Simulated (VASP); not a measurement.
# Al6W: relaxation of cell and atoms with PBE

Al6W:

```xyz
7
Lattice="5.6150 0.0000 0.0000 0.0000 5.6150 0.0000 0.0000 0.0000 3.7761" Properties=species:S:1:pos:R:3 pbc="T T T"
Al    1.4409    1.4409    0.0000
Al    4.1741    4.1741    0.0000
Al    4.1741    1.4409    0.0000
Al    1.4409    4.1741    0.0000
Al    2.8075    0.0000    1.8880
Al    0.0000    2.8075    1.8880
W     0.0000    0.0000    1.8880
```

The cell was generated, and may not be a known phase.

```json
{
 "Program": "VASP 6.6.1",
 "Task": "relaxation of cell and atoms",
 "Functional": "PBE",
 "Potentials or basis": "VASP PAW PBE potentials, release 64 (Al, W_sv)",
 "Cutoff": "500 eV",
 "k mesh": "6 × 6 × 8",
 "Occupations": "gaussian, width 0.1 eV",
 "Spin": "no spin polarisation",
 "Dipole correction": "no",
 "Further INCAR settings": "ALGO = Normal; EDIFF = 1e-07; IBRION = 2; EDIFFG = -0.01; NSW = 100; ISIF = 3"
}
```

The relaxed volume is 16.95 Å³/atom, the relaxed cell is a = 5.622 Å, b = 5.622 Å, c = 3.755 Å, α = 90.00°, β = 90.00°, γ = 90.00° and the space group after relaxing (to 0.1 Å) is P4/mmm (No. 123). The energy gained by relaxing is 0.3 meV/atom. The ionic steps are 7 and the pressure after relaxing is 0.0 GPa. The largest force after relaxing is 0.006 eV/Å. The band gap on the k mesh is zero (bands 16 and 17 overlap by 1.80 eV).

Forces in eV/Å, atoms in the order of the input:
```
Al   0.004  0.004  0.000
Al  -0.004 -0.004  0.000
Al  -0.004  0.004  0.000
Al   0.004 -0.004  0.000
Al   0.000  0.000  0.000
Al   0.000  0.000  0.000
W    0.000  0.000  0.000
```

Step by step:
| step | energy change (eV) | largest force (eV/Å) | pressure (GPa) | volume (Å³) |
| --- | --- | --- | --- | --- |
| 1 | 0.0000 | 0.0848 | -0.16 | 119.05 |
| 2 | -0.0012 | 0.0423 | 0.05 | 118.76 |
| 3 | -0.0015 | 0.0152 | 0.19 | 118.57 |
| 4 | -0.0017 | 0.0165 | -0.12 | 118.84 |
| 5 | -0.0017 | 0.0089 | -0.04 | 118.78 |
| 6 | -0.0018 | 0.0041 | -0.02 | 118.75 |
| 7 | -0.0018 | 0.0056 | 0.02 | 118.68 |

Final structure:
```cif
data_structure
_symmetry_space_group_name_H-M 'P 1'
_symmetry_Int_Tables_number 1
_cell_length_a 5.6221
_cell_length_b 5.6221
_cell_length_c 3.7547
_cell_angle_alpha 90.000
_cell_angle_beta 90.000
_cell_angle_gamma 90.000
_cell_volume 118.68
loop_
_atom_site_label
_atom_site_type_symbol
_atom_site_fract_x
_atom_site_fract_y
_atom_site_fract_z
_atom_site_occupancy
Al1 Al 0.25768 0.25768 0.00000 1
Al2 Al 0.74232 0.74232 0.00000 1
Al3 Al 0.74232 0.25768 0.00000 1
Al4 Al 0.25768 0.74232 0.00000 1
Al5 Al 0.50000 0.00000 0.50000 1
Al6 Al 0.00000 0.50000 0.50000 1
W1 W 0.00000 0.00000 0.50000 1
```

Levels at points of the mesh, in eV from the Fermi level:
| k point | band 14 | band 15 | band 16 | band 17 | band 18 | band 19 |
| --- | --- | --- | --- | --- | --- | --- |
| (0.00, 0.00, 0.00) | -1.41 | -1.41 | -1.10 | -0.06 | 0.65 | 1.87 |
| (0.50, 0.00, 0.00) | -0.78 | -0.33 | -0.21 | -0.19 | 1.91 | 2.17 |
| (0.50, 0.50, 0.00) | -0.59 | 0.94 | 0.94 | 1.38 | 1.38 | 1.81 |
| (0.00, 0.00, 0.50) | -2.19 | -1.34 | -1.34 | 0.00 | 0.92 | 1.16 |
| (0.50, 0.00, 0.50) | -2.64 | -2.12 | -1.12 | -0.86 | 0.88 | 1.40 |
| (0.50, 0.50, 0.50) | -1.28 | -1.28 | 0.55 | 0.91 | 1.25 | 1.31 |

Run time: 13 min on 1 thread of Intel Xeon 8259CL (shared host), peak memory 0.29 GiB.

Caveat: spin-orbit coupling is left out, which moves the levels of the heavy elements.
